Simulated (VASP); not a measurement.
# Ru (P6_3/mmc) in VASP: single point with r2SCAN

Aim: the single point of Ru with r2SCAN.

Program: VASP 6.6.1. These are calculated values, not measurements. Logs are shortened: lines on timing, memory, paths and dates and some standing lists are left out, and cuts for length are marked.

### 1 The cell of the first run

It takes space group P6_3/mmc (No. 194, hexagonal). Conventional cell: a = 2.706 Å, b = 2.706 Å, c = 4.282 Å, α = 90.00°, β = 90.00°, γ = 120.00°. Ru (site symmetry -6m2) has 12 Ru at 2.65 to 2.71 Å within 3.5 Å.

### 2 Single point, r2SCAN

The input, POSCAR:

```
Ru
1.0
    2.7058000000      0.0000000000      0.0000000000
   -1.3529000000      2.3432915400      0.0000000000
    0.0000000000      0.0000000000      4.2819000000
Ru
2
Direct
    0.3333333300      0.6666666700      0.2500000000
    0.6666666700      0.3333333300      0.7500000000
```

The input, INCAR.step1:

```
PREC = Accurate
ENCUT = 620
ISMEAR = -1
SIGMA = 0.1
LREAL = F
LASPH = T
NELM = 120
NBANDS = 23
GGA = PE
ALGO = Normal
EDIFF = 1E-5
LWAVE = T
LCHARG = F
GGA_COMPAT = F
```

The input, INCAR.step2:

```
PREC = Accurate
ENCUT = 620
EDIFF = 1E-6
ISMEAR = -1
SIGMA = 0.1
LREAL = F
LASPH = T
NELM = 120
ALGO = Normal
ISIF = 2
LWAVE = F
LCHARG = T
METAGGA = R2SCAN
LMIXTAU = T
LELF = T
LVHAR = T
NBANDS = 23
ISTART = 1
GGA_COMPAT = F
```

The input, KPOINTS:

```
regular mesh
0
Gamma
  14 14 8
```

Potentials or basis: VASP PAW PBE potentials, release 64 (Ru_sv).

Launch:

```bash
$ cat potpaw_PBE.64/Ru_sv/POTCAR > POTCAR
$ cp INCAR.step1 INCAR
$ mpirun -np 1 vasp_std > vasp.out
$ cp INCAR.step2 INCAR
$ mpirun -np 1 vasp_std > vasp.out
```

OUTCAR:

```text
PREC = Accurate
   ENCUT = 620
   EDIFF = 1E-6
   ISMEAR = -1
   LREAL = F
   LASPH = T
   NELM = 120
   ISIF = 2
   METAGGA = R2SCAN
   ISTART = 1

 ion  position               nearest neighbor table
   1  0.333  0.667  0.250-   2 2.65   2 2.65   2 2.65   2 2.65   2 2.65   2 2.65
   2  0.667  0.333  0.750-   1 2.65   1 2.65   1 2.65   1 2.65   1 2.65   1 2.65

  LATTYP: Found a hexagonal cell.
 ALAT       =     2.7058000000
 C/A-ratio  =     1.5824894671

  Lattice vectors:

 A1 = (   2.7058000000,   0.0000000000,   0.0000000000)
 A2 = (  -1.3529000000,   2.3432915400,   0.0000000000)
 A3 = (   0.0000000000,   0.0000000000,   4.2819000000)

Analysis of symmetry for initial positions (statically):
=====================================================================
 Subroutine PRICEL returns:
 Original cell was already a primitive cell.

 Routine SETGRP: Setting up the symmetry group for a
 hexagonal supercell.

 Subroutine GETGRP returns: Found 24 space group operations
 (whereof 12 operations were pure point group operations)
 out of a pool of 24 trial point group operations.

The static configuration has the point symmetry D_3d.
 The point group associated with its full space group is D_6h.

Analysis of symmetry for dynamics (positions and initial velocities):
=====================================================================
 Subroutine PRICEL returns:
 Original cell was already a primitive cell.

 Routine SETGRP: Setting up the symmetry group for a
 hexagonal supercell.

 Subroutine GETGRP returns: Found 24 space group operations
 (whereof 12 operations were pure point group operations)
 out of a pool of 24 trial point group operations.

The dynamic configuration has the point symmetry D_3d.
 The point group associated with its full space group is D_6h.

 Subroutine INISYM returns: Found 24 space group operations
 (whereof 12 operations are pure point group operations),
 and found     1 'primitive' translations

----------------------------------------------------------------------------------------

                                     Primitive cell

  volume of cell :      27.1493

  direct lattice vectors                    reciprocal lattice vectors
     2.705800000  0.000000000  0.000000000     0.369576465  0.213375072  0.000000000
[... 74 lines left out ...]
   NGX,Y,Z   is equivalent  to a cutoff of  14.75, 14.75, 13.98 a.u.
   NGXF,Y,Z  is equivalent  to a cutoff of  29.49, 29.49, 27.95 a.u.
 SYSTEM =  unknown system
   PREC   = accura    normal or accurate (medium, high low for compatibility)
   ISTART =      1    job   : 0-new  1-cont  2-samecut
   ICHARG =      0    charge: 1-file 2-atom 10-const
   ISPIN  =      1    spin polarized calculation?
   LNONCOLLINEAR =      F non collinear calculations
   LSORBIT =      F    spin-orbit coupling
   LASPH  =      T    aspherical Exc in radial PAW
   ENCUT  =  620.0 eV  45.57 Ry    6.75 a.u.   5.49  5.49  8.69*2*pi/ulx,y,z
   NELM   =    120;   NELMIN=  2; NELMDL=  0     # of ELM steps
   EDIFF  = 0.1E-05   stopping-criterion for ELM
   LREAL  =      F    real-space projection
   EDIFFG = 0.1E-04   stopping-criterion for IOM
   NSW    =      0    number of steps for IOM
   IBRION =     -1    ionic relax: 0-MD 1-quasi-New 2-CG
   NFREE  =      0    steps in history (QN), initial steepest desc. (CG)
   ISIF   =      2    stress and relaxation
   ISYM   =      2    0-nonsym 1-usesym 2-fastsym
   POTIM  = 0.5000    time-step for ionic-motion
   TEBEG  =    0.0;   TEEND  =   0.0 temperature during run
   PSTRESS=    0.0 pullay stress
   NELECT =      32.0000    total number of electrons
   NUPDOWN=      -1.0000    fix difference up-down
   EMIN   =  10.00;   EMAX   =-10.00  energy-range for DOS
   EFERMI =   0.00;   METHOD = LEGACY
   ISMEAR =    -1;   SIGMA  =   0.10  broadening in eV -4-tet -1-fermi 0-gaus
   EFERMI_NEDOS =   21; number of points for ismear=-14 and -15
   IALGO  =     38    algorithm
   IMIX   =      4    mixing-type and parameters
     AMIX     =   0.40;   BMIX     =  1.00
     AMIX_MAG =   1.60;   BMIX_MAG =  1.00
  volume/ion in A,a.u.               =      13.57        91.61
  Fermi-wavevector in a.u.,A,eV,Ry     =   1.729307  3.267915 40.688237  2.990501
  Thomas-Fermi vector in A             =   2.804077
   LORBIT       =      0    0 simple, 1 ext, 2 COOP (PROOUT), +10 PAW based schemes
   METAGGA = R2SCAN    functional components
   LHFCALC =     F    Hartree Fock is set to
   AEXX    =    0.0000 exact exchange contribution
   IVDW    =     0    specifies the selected vdW correction
   LEPSILON=     F    determine dielectric tensor
   LRPA    =     F    only Hartree local field effects (RPA)
 non-spin polarized calculation
  energy-cutoff  :      620.00
  volume of cell :       27.15
 maximum number of plane-waves:       978
 NGX is ok and might be reduce to    24

 number of electron      31.9999998 magnetization

 Free energy of the ion-electron system (eV)
  ---------------------------------------------------
  ext. energy  EPLUGINS =         0.00000000
  ---------------------------------------------------
  free energy    TOTEN  =       -50.96520305 eV

  energy without entropy =      -50.90950500  energy(sigma->0) =      -50.93735403

 E-fermi :  15.0492     XC(G=0): -15.5403

 val. band max:       15.0481221077   @ k =   0.4286   0.0714   0.2500
 cond. band min:      15.0625509968   @ k =   0.2143   0.0714   0.0000
 fundamental gap:      0.0144288890
 Fermi energy:        15.0492352173

 k-point     1 :       0.0000    0.0000    0.0000
  band No.  band energies     occupation
      1     -60.2942      2.00000
      2     -60.0688      2.00000
      3     -30.0385      2.00000
      4     -29.0333      2.00000
      5     -29.0333      2.00000
      6     -28.8508      2.00000
[... 613 lines left out ...]
     22      29.2233      0.00000
     23      30.5691      0.00000

 [... further k-points ...]
[... 5 lines left out ...]
  --------------------------------------------------------------------------------------
  -------------------------------------------------------------------------------------
  Total       -0.1764192     -0.1764192     -0.5180335     -0.0000000      0.0000000     -0.0000000
  in kB      -10.4111319    -10.4111320    -30.5710188     -0.0000000      0.0000000     -0.0000000
  external PRESSURE =     -17.1310942 kB  Pullay stress =       0.0000000 kB

 VOLUME and BASIS-vectors are now :
 -----------------------------------------------------------------------------
  energy-cutoff  :      620.00
  volume of cell :       27.15
      direct lattice vectors                 reciprocal lattice vectors
     2.705800000  0.000000000  0.000000000     0.369576465  0.213375072  0.000000000
    -1.352900000  2.343291540  0.000000000     0.000000000  0.426750143  0.000000000
     0.000000000  0.000000000  4.281900000     0.000000000  0.000000000  0.233541185

 POSITION                                       TOTAL-FORCE (eV/Angst)
 -----------------------------------------------------------------------------------
     -0.00000      1.56219      1.07048        -0.000000      0.000000      0.000000
      1.35290      0.78110      3.21143         0.000000     -0.000000      0.000000
 -----------------------------------------------------------------------------------
    total drift:                               -0.000013      0.000008     -0.000001

  FREE ENERGIE OF THE ION-ELECTRON SYSTEM (eV)
  ---------------------------------------------------
  free  energy   TOTEN  =       -50.9652030544 eV

  energy  without entropy=      -50.9095050032  energy(sigma->0) =      -50.93735403
```

OUTCAR.step1:

```text
PREC = Accurate
   ENCUT = 620
   ISMEAR = -1
   LREAL = F
   LASPH = T
   NELM = 120
[... 846 lines left out ...]
 -----------------------------------------------------------------------------------
     -0.00000      1.56219      1.07048        -0.000000     -0.000000      0.000000
      1.35290      0.78110      3.21143         0.000000      0.000000      0.000000
 -----------------------------------------------------------------------------------
    total drift:                               -0.000013      0.000008     -0.000001

  FREE ENERGIE OF THE ION-ELECTRON SYSTEM (eV)
  ---------------------------------------------------
  free  energy   TOTEN  =       -18.5796051507 eV

  energy  without entropy=      -18.5218745930  energy(sigma->0) =      -18.55073987
```

It took 6.1 min on 1 thread of AMD EPYC 7R43 (Zen 3), shared host; peak memory 0.18 GiB.

Results:

```yaml
Free_energy: -50.9652 eV
Pressure: -1.7 GPa
Band_gap_on_the_k_mesh: zero (bands 16 and 17 overlap by 3.27 eV)
```

Stress tensor (GPa, compression positive):
```
-1.04  0.00  0.00
 0.00 -1.04  0.00
 0.00  0.00 -3.06
```

Levels at points of the mesh, in eV from the Fermi level:
```
           k point  band 14  band 15  band 16  band 17  band 18  band 19
(0.00, 0.00, 0.00)    -2.00    -2.00    -1.47    -1.47     1.23     1.23
(0.50, 0.00, 0.00)    -1.88    -1.58     1.48     1.91     1.98     4.23
(0.00, 0.00, 0.50)    -2.88    -2.83    -2.83     0.56     0.56     0.56
(0.50, 0.00, 0.50)    -1.11     0.46     0.46     1.74     1.74     3.53
```

Caveat: the PAW data sets were made with another functional, which shifts forces and pressure a little.
